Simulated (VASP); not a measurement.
# H2 in VASP: single point with LDA

Aim: the single point of H2 with LDA.

All numbers are computed with VASP 6.6.1; they aren't measurements. Logs are shortened: lines on timing, memory, paths and dates and some standing lists are left out, and cuts for length are marked.

## 1. The cell of the first run

The cell holds a molecule in a box, 2 atoms: a = 9.000 Å, b = 9.500 Å, c = 10.000 Å, α = 90.00°, β = 90.00°, γ = 90.00°.

## 2. Single point, LDA

INCAR reads:

```
ALGO = Normal ; EDIFF = 1E-6
ENCUT = 400 ; GGA = CA
GGA_COMPAT = False ; ISIF = 2
ISMEAR = -1 ; LASPH = True
LCHARG = True ; LELF = True
LREAL = False ; LVHAR = True
LWAVE = False ; NBANDS = 8
NELM = 120 ; NELMDL = -8
PREC = Accurate ; SIGMA = 0.02
```

KPOINTS reads:

```
k-points
0
Gamma
  1 1 1
```

POSCAR reads:

```
H
1.0
    9.0000000000      0.0000000000      0.0000000000
    0.0000000000      9.5000000000      0.0000000000
    0.0000000000      0.0000000000     10.0000000000
H
2
Direct
    0.5000000000      0.5000000000      0.4617370453
    0.5000000000      0.5000000000      0.5382629547
```

Potentials or basis: VASP PAW LDA potentials, release 64 (H).

Run with:

```console
cat potpaw_LDA.64/H/POTCAR > POTCAR
mpirun -np 1 vasp_gam > vasp.out
```

OUTCAR:

```text
EDIFF = 1E-6
   ENCUT = 400
   GGA = CA
   ISIF = 2
   ISMEAR = -1
   LASPH = True
   LREAL = False
   NELM = 120
   NELMDL = -8
   PREC = Accurate

 ion  position               nearest neighbor table
   1  0.500  0.500  0.462-   2 0.77
   2  0.500  0.500  0.538-   1 0.77

  LATTYP: Found a simple orthorhombic cell.
 ALAT       =     9.0000000000
 B/A-ratio  =     1.0555555556
 C/A-ratio  =     1.1111111111

  Lattice vectors:

 A1 = (   9.0000000000,   0.0000000000,   0.0000000000)
 A2 = (   0.0000000000,   9.5000000000,   0.0000000000)
 A3 = (   0.0000000000,   0.0000000000,  10.0000000000)

Analysis of symmetry for initial positions (statically):
=====================================================================
 Subroutine PRICEL returns:
 Original cell was already a primitive cell.

 Routine SETGRP: Setting up the symmetry group for a
 simple orthorhombic supercell.

 Subroutine GETGRP returns: Found  8 space group operations
 (whereof  8 operations were pure point group operations)
 out of a pool of  8 trial point group operations.

The static configuration has the point symmetry D_2h.

Analysis of symmetry for dynamics (positions and initial velocities):
=====================================================================
 Subroutine PRICEL returns:
 Original cell was already a primitive cell.

 Routine SETGRP: Setting up the symmetry group for a
 simple orthorhombic supercell.

 Subroutine GETGRP returns: Found  8 space group operations
 (whereof  8 operations were pure point group operations)
 out of a pool of  8 trial point group operations.

The dynamic configuration has the point symmetry D_2h.

 Subroutine INISYM returns: Found  8 space group operations
 (whereof  8 operations are pure point group operations),
 and found     1 'primitive' translations

----------------------------------------------------------------------------------------

                                     Primitive cell

  volume of cell :     855.0000

  direct lattice vectors                    reciprocal lattice vectors
     9.000000000  0.000000000  0.000000000     0.111111111  0.000000000  0.000000000
     0.000000000  9.500000000  0.000000000     0.000000000  0.105263158  0.000000000
     0.000000000  0.000000000 10.000000000     0.000000000  0.000000000  0.100000000

  length of vectors
     9.000000000  9.500000000 10.000000000     0.111111111  0.105263158  0.100000000

  position of ions in fractional coordinates (direct lattice)
     0.500000000  0.500000000  0.461737045
     0.500000000  0.500000000  0.538262955

  ion indices of the primitive-cell ions
   primitive index   ion index
                 1           1
                 2           2

----------------------------------------------------------------------------------------

 KPOINTS: k-points

Automatic generation of k-mesh.
 Grid dimensions read from file:
 generate k-points for:    1    1    1

 Generating k-lattice:

  Cartesian coordinates                     Fractional coordinates (reciprocal lattice)
     0.111111111  0.000000000  0.000000000     1.000000000  0.000000000  0.000000000
     0.000000000  0.105263158  0.000000000     0.000000000  1.000000000  0.000000000
     0.000000000  0.000000000  0.100000000     0.000000000  0.000000000  1.000000000

  Length of vectors
     0.111111111  0.105263158  0.100000000

  Shift w.r.t. Gamma in fractional coordinates (k-lattice)
     0.000000000  0.000000000  0.000000000

 Subroutine IBZKPT returns following result:
 ===========================================

 Found      1 irreducible k-points:

 Following reciprocal coordinates:
            Coordinates               Weight
  0.000000  0.000000  0.000000      1.000000
   k-points           NKPTS =      1   k-points in BZ     NKDIM =      1   number of bands    NBANDS=      8
   number of dos      NEDOS =    301   number of ions     NIONS =      2
   total plane-waves  NPLWV = 268800
   dimension x,y,z NGX =    60 NGY =   64 NGZ =   70
   dimension x,y,z NGXF=   120 NGYF=  128 NGZF=  140
   ions per type =               2
   NGX,Y,Z   is equivalent  to a cutoff of  11.08, 11.20, 11.64 a.u.
   NGXF,Y,Z  is equivalent  to a cutoff of  22.17, 22.40, 23.27 a.u.
 SYSTEM =  unknown system
   PREC   = accura    normal or accurate (medium, high low for compatibility)
   ISTART =      0    job   : 0-new  1-cont  2-samecut
   ICHARG =      2    charge: 1-file 2-atom 10-const
   ISPIN  =      1    spin polarized calculation?
   LNONCOLLINEAR =      F non collinear calculations
   LSORBIT =      F    spin-orbit coupling
   LASPH  =      T    aspherical Exc in radial PAW
   ENCUT  =  400.0 eV  29.40 Ry    5.42 a.u.  14.68 15.49 16.31*2*pi/ulx,y,z
   NELM   =    120;   NELMIN=  2; NELMDL= -8     # of ELM steps
   EDIFF  = 0.1E-05   stopping-criterion for ELM
   LREAL  =      F    real-space projection
   EDIFFG = 0.1E-04   stopping-criterion for IOM
   NSW    =      0    number of steps for IOM
   IBRION =     -1    ionic relax: 0-MD 1-quasi-New 2-CG
   NFREE  =      0    steps in history (QN), initial steepest desc. (CG)
   ISIF   =      2    stress and relaxation
   ISYM   =      2    0-nonsym 1-usesym 2-fastsym
   POTIM  = 0.5000    time-step for ionic-motion
   TEBEG  =    0.0;   TEEND  =   0.0 temperature during run
   PSTRESS=    0.0 pullay stress
   NELECT =       2.0000    total number of electrons
   NUPDOWN=      -1.0000    fix difference up-down
   EMIN   =  10.00;   EMAX   =-10.00  energy-range for DOS
   EFERMI =   0.00;   METHOD = LEGACY
   ISMEAR =    -1;   SIGMA  =   0.02  broadening in eV -4-tet -1-fermi 0-gaus
   EFERMI_NEDOS =   21; number of points for ismear=-14 and -15
   IALGO  =     38    algorithm
   IMIX   =      4    mixing-type and parameters
     AMIX     =   0.40;   BMIX     =  1.00
     AMIX_MAG =   1.60;   BMIX_MAG =  1.00
  volume/ion in A,a.u.               =     427.50      2884.91
  Fermi-wavevector in a.u.,A,eV,Ry     =   0.217318  0.410672  0.642565  0.047227
  Thomas-Fermi vector in A             =   0.994036
   LORBIT       =      0    0 simple, 1 ext, 2 COOP (PROOUT), +10 PAW based schemes
   GGA     = CA    functional components
   LHFCALC =     F    Hartree Fock is set to
   AEXX    =    0.0000 exact exchange contribution
   IVDW    =     0    specifies the selected vdW correction
   LEPSILON=     F    determine dielectric tensor
   LRPA    =     F    only Hartree local field effects (RPA)
 non-spin polarized calculation
  energy-cutoff  :      400.00
  volume of cell :      855.00
 maximum number of plane-waves:      7758
 NGX is ok and might be reduce to    60

 number of electron       1.9999997 magnetization

 Free energy of the ion-electron system (eV)
  ---------------------------------------------------
  ext. energy  EPLUGINS =         0.00000000
  ---------------------------------------------------
  free energy    TOTEN  =        -6.68650559 eV

  energy without entropy =       -6.68650559  energy(sigma->0) =       -6.68650559

 E-fermi :  -9.6168     XC(G=0):  -0.4215

 val. band max:      -10.1105180942   @ k =   0.0000   0.0000   0.0000
 cond. band min:      -0.1507258771   @ k =   0.0000   0.0000   0.0000
 fundamental gap:      9.9597922170
 Fermi energy:        -9.6167814565

 k-point     1 :       0.0000    0.0000    0.0000
  band No.  band energies     occupation
      1     -10.1105      2.00000
      2      -0.1507      0.00000
      3       0.3471      0.00000
      4       1.0659      0.00000
      5       1.1941      0.00000
      6       1.3754      0.00000
      7       1.5433      0.00000
      8       1.7381      0.00000

------------------------ aborting loop because EDIFF is reached ----------------------------------------

  FORCE on cell =-STRESS in cart. coord.  units (eV):
  Direction    XX          YY          ZZ          XY          YZ          ZX
  --------------------------------------------------------------------------------------
  -------------------------------------------------------------------------------------
  Total       -0.1149817     -0.1125031     -0.1132495     -0.0000000      0.0000000      0.0000000
  in kB       -0.2154633     -0.2108186     -0.2122172     -0.0000000      0.0000000      0.0000000
  external PRESSURE =      -0.2128330 kB  Pullay stress =       0.0000000 kB

 VOLUME and BASIS-vectors are now :
 -----------------------------------------------------------------------------
  energy-cutoff  :      400.00
  volume of cell :      855.00
      direct lattice vectors                 reciprocal lattice vectors
     9.000000000  0.000000000  0.000000000     0.111111111  0.000000000  0.000000000
     0.000000000  9.500000000  0.000000000     0.000000000  0.105263158  0.000000000
     0.000000000  0.000000000 10.000000000     0.000000000  0.000000000  0.100000000

 POSITION                                       TOTAL-FORCE (eV/Angst)
 -----------------------------------------------------------------------------------
      4.50000      4.75000      4.61737         0.000000     -0.000000     -0.041351
      4.50000      4.75000      5.38263         0.000000      0.000000      0.041351
 -----------------------------------------------------------------------------------
    total drift:                                0.000000      0.000000      0.000000

  FREE ENERGIE OF THE ION-ELECTRON SYSTEM (eV)
  ---------------------------------------------------
  free  energy   TOTEN  =        -6.6865055880 eV

  energy  without entropy=       -6.6865055880  energy(sigma->0) =       -6.68650559
```

Wall time 22 s (1 thread of Intel Xeon (Emerald Rapids), shared host); peak memory 0.38 GiB.

Results:

| Quantity | Value |
| --- | --- |
| Free energy | -6.6865 eV |
| Largest force | 0.041 eV/Å |
| Gap between the frontier levels | 9.96 eV |

Forces on the atoms (eV/Å):
```
H    0.000  0.000 -0.041
H    0.000  0.000  0.041
```

Levels at points of the mesh, in eV from the valence-band top:
```csv
k point,band 1,band 2,band 3,band 4,band 5
"(0.00, 0.00, 0.00)",0.00,9.96,10.46,11.18,11.30
```
